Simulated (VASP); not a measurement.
A run of VASP 6.6.1 is set up as follows.

File INCAR:

```
PREC = Accurate
ENCUT = 520
EDIFF = 1E-7
ISMEAR = 0
SIGMA = 0.1
LREAL = Auto
LASPH = T
NELM = 100
ALGO = Normal
ISIF = 2
LWAVE = F
LCHARG = F
GGA = PE
NBANDS = 89
```

KPOINTS

```
regular mesh
0
Gamma
  12 12 1
```

POSCAR

```
Hf7N
1.0
    3.2090078834      0.0000000000      0.0000000000
   -1.6045039417      2.7790823479      0.0000000000
    0.0000000000      0.0000000000     35.8101762156
Hf N
14 2
Direct
    0.3333333333      0.6666666667      0.1793962753
    0.6666666667      0.3333333333      0.2500000000
    0.3333333333      0.6666666667      0.3206037247
    0.6666666667      0.3333333333      0.9636415202
    0.3333333333      0.6666666667      0.0363584798
    0.3333333333      0.6666666667      0.8915028120
    0.6666666667      0.3333333333      0.1084971880
    0.3333333333      0.6666666667      0.4636415202
    0.6666666667      0.3333333333      0.5363584798
    0.6666666667      0.3333333333      0.3915028120
    0.3333333333      0.6666666667      0.6084971880
    0.6666666667      0.3333333333      0.6793962753
    0.3333333333      0.6666666667      0.7500000000
    0.6666666667      0.3333333333      0.8206037247
    0.0000000000      0.0000000000      0.0000000000
    0.0000000000      0.0000000000      0.5000000000
```

Potentials or basis: VASP PAW PBE potentials, release 64 (Hf_pv, N).

Run with:

```bash
$ cat potpaw_PBE.64/Hf_pv/POTCAR potpaw_PBE.64/N/POTCAR > POTCAR
$ mpirun -np 1 vasp_std > vasp.out
```

(1) Predict the largest force.

(2) Estimate the pressure.

(3) Estimate the band gap on the k mesh.

## Answers

(1) 0.086 eV/Å.

(2) -0.6 GPa.

(3) zero (bands 75 and 76 overlap by 1.57 eV).

Caveat: spin-orbit coupling is left out, which moves the levels of the heavy elements.

The PBE single point behind this (16 atoms in its input) took 42 min of wall time on one MPI rank of Intel Xeon Platinum 8488C (Sapphire Rapids). The host was shared, so the time is rough.
